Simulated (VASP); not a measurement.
Write the native input for VASP 6.6.1 that does the following.

```yaml
Task: single point
Functional: PBE
Potentials_or_basis: VASP PAW PBE potentials, release 64 (Sn_d, Ge_d, P)
Cutoff: 500 eV
k_mesh: 5 × 5 × 1
Occupations: gaussian, width 0.2 eV
Spin: no spin polarisation
Dipole_correction: no
Further_INCAR_settings: ALGO = Normal; EDIFF = 1e-06; NBANDS = 39
```

The structure of SnGeP6 lies in POSCAR:

```
SnGeP6
1.0
    3.6213724121      0.0000000000      0.0000000000
   -1.8106862061      3.1362005055      0.0000000000
    0.0000000000      0.0000000000     15.4498201740
Sn Ge P
1 1 6
Direct
    0.0000000000      0.0000000000      0.0965420838
    0.0000000000      0.0000000000      0.2707315011
    0.0000000000      0.0000000000      0.5380776678
    0.6666666667      0.3333333333      0.6092023593
    0.3333333333      0.6666666667      0.7314248867
    0.0000000000      0.0000000000      0.8024664660
    0.3333333333      0.6666666667      0.3407686433
    0.3333333333      0.6666666667      0.0107863919
```

The input as run:

INCAR

```
PREC = Accurate ; ENCUT = 500
EDIFF = 1E-6 ; ISMEAR = 0
SIGMA = 0.2 ; LREAL = F
LASPH = T ; NELM = 120
ALGO = Normal ; ISIF = 2
LWAVE = F ; LCHARG = F
GGA = PE ; NBANDS = 39
GGA_COMPAT = F
```

KPOINTS

```
regular mesh
0
Gamma
  5 5 1
```

Potentials or basis: VASP PAW PBE potentials, release 64 (Sn_d, Ge_d, P).

Run with:

```sh
$ cat potpaw_PBE.64/Sn_d/POTCAR potpaw_PBE.64/Ge_d/POTCAR potpaw_PBE.64/P/POTCAR > POTCAR
$ mpirun -np 1 vasp_std > vasp.out
```

It gave:

```yaml
Pressure: -0.3 GPa
Largest_force: 0.058 eV/Å
Band_gap_on_the_k_mesh: 0.40 eV (least direct gap 0.42 eV)
```

Caveat: spin-orbit coupling is left out, which moves the levels of the heavy elements; this functional lacks dispersion, which binds layers or chains, so the pressure and a relaxed spacing across them are unreliable.

Wall time 83 s on 1 thread of Intel Xeon 8481C, on a shared host, peak memory 0.29 GiB.
